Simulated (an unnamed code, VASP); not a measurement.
# AgCl in VASP and in the unnamed code

```
CELL_PARAMETERS angstrom
0.00000 2.71769 2.71769
2.77315 -0.05546 2.77315
2.77315 2.77315 -0.05546
ATOMIC_POSITIONS crystal
Ag 0.50000 0.50000 0.50000
Cl 0.00000 0.00000 0.00000
```

Change from the starting cell: strain -0.0400 x Voigt [0, 0, 0, 1, 0, 0], atoms carried along.

Alike in both runs: task single point; functional PBE; k mesh 8 × 8 × 8; occupations gaussian, width 0.05 eV; no spin polarisation.

|  | VASP | unnamed code |
| --- | --- | --- |
| version | VASP 6.6.1 | unnamed code |
| potentials or method | VASP PAW PBE potentials, release 64 (Ag, Cl) | scalar-relativistic, plane waves, PAW |
| plane-wave cutoff (eV) | 520 | 420 |
| valence electrons in the cell | 18 | 26 |

|  | VASP | unnamed code | unnamed code less VASP |
| --- | --- | --- | --- |
| gap on the k mesh at the Fermi level (eV) | 0.87 | 0.87 | +0.003 |
| least direct gap on the mesh (eV) | 3.13 | 3.13 | -0.002 |
| pressure (GPa) | 1.5 | 1.6 | +0.14 |
| traceless stress, the component that is largest in VASP (GPa) | 0.22 | 0.21 | -0.002 |

VASP's potentials hold 18 valence electrons a cell and the unnamed code's 26, so a difference there can come from the potentials and not from the codes.

Run times:

|  | VASP | unnamed code |
| --- | --- | --- |
| wall time | not given | 4.3 s |
| run on | 1 core | 1 thread |
| processor | Intel Xeon Platinum 8259CL (Skylake/Cascade Lake) | not recorded |
| launch command | `mpirun -np 1 vasp_std > vasp.out` | `dft run input.yaml --threads 1 --pin off --max-ram 1228MiB --backend cpu --events-out ev --progress --plain --runs-dir out` |

Each run was timed once on a host shared with other jobs, which can slow it. A time includes anything else that the run computed. The unnamed code was a development build. These times show the scale of the cost.
